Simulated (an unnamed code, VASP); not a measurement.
Si: VASP beside the unnamed code

```xyz
2
Lattice="2.6895 0.0000 0.0000 -1.3448 2.3292 0.0000 0.0000 0.0000 4.5726" Properties=species:S:1:pos:R:3 pbc="T T T"
Si    0.0000    1.5528    1.1431
Si    1.3448    0.7764    3.4294
```

Alike in both runs: task electric field gradients; functional PBEsol; k mesh 15 × 15 × 8; occupations fermi-dirac, width 0.05 eV; no spin polarisation.

|  | VASP | unnamed code |
| --- | --- | --- |
| version | VASP 6.6.1 | unnamed code |
| potentials or method | VASP PAW PBE potentials, release 64 (Si) | PAW with the unnamed code's default frozen-core files, scalar-relativistic |
| plane-wave cutoff (eV) | 400 | 420 |
| valence electrons in the cell | 8 | 8 |

VASP gave:

| Quantity | Value |
| --- | --- |
| pressure (GPa) | -2.4 |
| traceless stress, the component that is largest in VASP (GPa) | -0.09 |
| size of Vzz on the site where it differs most (V/Å²) | 2.4 |

**Question.** Which values does the unnamed code return?

**Answer.** Pressure (GPa): -2.5; traceless stress, the component that is largest in VASP (GPa): -0.07; size of Vzz on the site where it differs most (V/Å²): 2.4.

VASP's potentials were made for PBE, not for PBEsol. With one functional, cell and mesh, what is left measures potentials, basis and numerics.

How long it took:

|  | VASP | unnamed code |
| --- | --- | --- |
| wall time | not given | 1.9 s |
| run on | 1 core | 1 thread |
| processor | Intel Xeon Platinum 8375C (Ice Lake) | not recorded |
| launch command | `mpirun -np 1 vasp_std > vasp.out` | `dft run input.yaml --threads 1 --pin off --max-ram 2048MiB --backend cpu --events-out ev --progress --plain --runs-dir out` |

Each run was timed once on a shared host, so it is rough. A time includes anything else that the run computed. The unnamed code was a development build.
